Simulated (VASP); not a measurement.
Zn2Ga2O5 (an interface model): single point with LDA

System: Zn2Ga2O5 (an interface model).

```
O Ga Zn
1.0
     3.01578    0.00000    0.00000
     0.00000    5.75103    0.00000
     0.00000    0.00000   21.85326
O Ga Zn
20 8 8
Direct
  0.50000 0.72608 0.02288
  0.50000 0.27693 0.02686
  0.00000 0.99306 0.11431
  0.00000 0.50823 0.11817
  0.50000 0.22436 0.20562
  0.50000 0.77520 0.20960
  0.00000 0.97673 0.29258
  0.00000 0.52757 0.29657
  0.50000 0.24370 0.38401
  0.50000 0.75887 0.38787
  0.00000 0.47500 0.47532
  0.00000 0.02585 0.47930
  0.00000 0.02585 0.55618
  0.50000 0.52585 0.55618
  0.50000 0.21112 0.67452
  0.00000 0.71112 0.67452
  0.00000 0.02585 0.79286
  0.50000 0.52585 0.79286
  0.50000 0.21112 0.91120
  0.00000 0.71112 0.91120
  0.00000 0.48531 0.03054
  0.50000 0.00024 0.06732
  0.50000 0.50105 0.16516
  0.00000 0.01598 0.20194
  0.50000 0.73595 0.30024
  0.00000 0.25088 0.33702
  0.00000 0.75169 0.43486
  0.50000 0.26662 0.47164
  0.50000 0.20782 0.58549
  0.00000 0.70782 0.58549
  0.00000 0.02914 0.70383
  0.50000 0.52914 0.70383
  0.50000 0.20782 0.82217
  0.00000 0.70782 0.82217
  0.00000 0.02914 0.94051
  0.50000 0.52914 0.94051
```

```
Program                : VASP 6.6.1
Task                   : single point
Functional             : LDA
Potentials or basis    : VASP PAW LDA potentials, release 64 (O, Ga_d, Zn)
Cutoff                 : 520 eV
k mesh                 : 9 × 5 × 1
Occupations            : gaussian, width 0.05 eV
Spin                   : no spin polarisation
Dipole correction      : no
Further INCAR settings : LREAL = Auto; ALGO = Normal; EDIFF = 1e-06; NBANDS = 184
```

| Quantity | Value |
| --- | --- |
| Pressure | 6.2 GPa |
| Largest force | 5.141 eV/Å |
| Band gap on the k mesh | zero (bands 160 and 161 overlap by 0.54 eV) |

Forces on the atoms (eV/Å):
```
O    0.000 -0.412 -0.230
O    0.000 -0.129 -0.025
O    0.000  0.079  0.003
O    0.000 -0.115 -0.351
O    0.000  0.016 -0.079
O    0.000  0.027 -0.177
O    0.000 -0.083 -0.170
O    0.000  0.046 -0.170
O    0.000 -0.094 -0.103
O    0.000  0.109 -0.144
O    0.000 -0.898 -1.979
O    0.000  0.719 -4.774
O    0.000 -0.232  5.136
O    0.000 -0.169  1.965
O    0.000 -0.050  0.125
O    0.000  0.122  0.351
O    0.000 -0.009  0.272
O    0.000 -0.017  0.316
O    0.000 -0.404 -0.069
O    0.000  0.151  0.045
Ga   0.000  0.971  2.387
Ga   0.000 -0.737  0.852
Ga   0.000  0.050  0.314
Ga   0.000 -0.044  0.343
Ga   0.000  0.014  0.167
Ga   0.000 -0.006  0.176
Ga   0.000 -0.643 -0.175
Ga   0.000  1.431 -1.043
Zn   0.000  0.814  1.186
Zn   0.000 -1.073 -0.239
Zn   0.000 -0.088 -0.221
Zn   0.000  0.044 -0.357
Zn   0.000 -0.019 -0.397
Zn   0.000  0.020 -0.459
Zn   0.000  0.042 -0.812
Zn   0.000  0.569 -1.661
```

Stress tensor (GPa, compression positive):
```
 7.16  0.00  0.00
 0.00 -0.47 -0.68
 0.00 -0.68 11.92
```

Levels at points of the mesh, in eV from the Fermi level:
| k point | band 158 | band 159 | band 160 | band 161 | band 162 | band 163 | band 164 | band 165 |
| --- | --- | --- | --- | --- | --- | --- | --- | --- |
| (0.00, 0.00, 0.00) | -1.35 | -1.29 | -0.80 | -0.48 | -0.19 | 0.65 | 1.18 | 1.33 |

Wall time 14 min on 1 × NVIDIA H100 80GB with 1 thread of AMD EPYC 7R13 Processor (Zen 3) (shared host), peak memory 1.9 GiB.
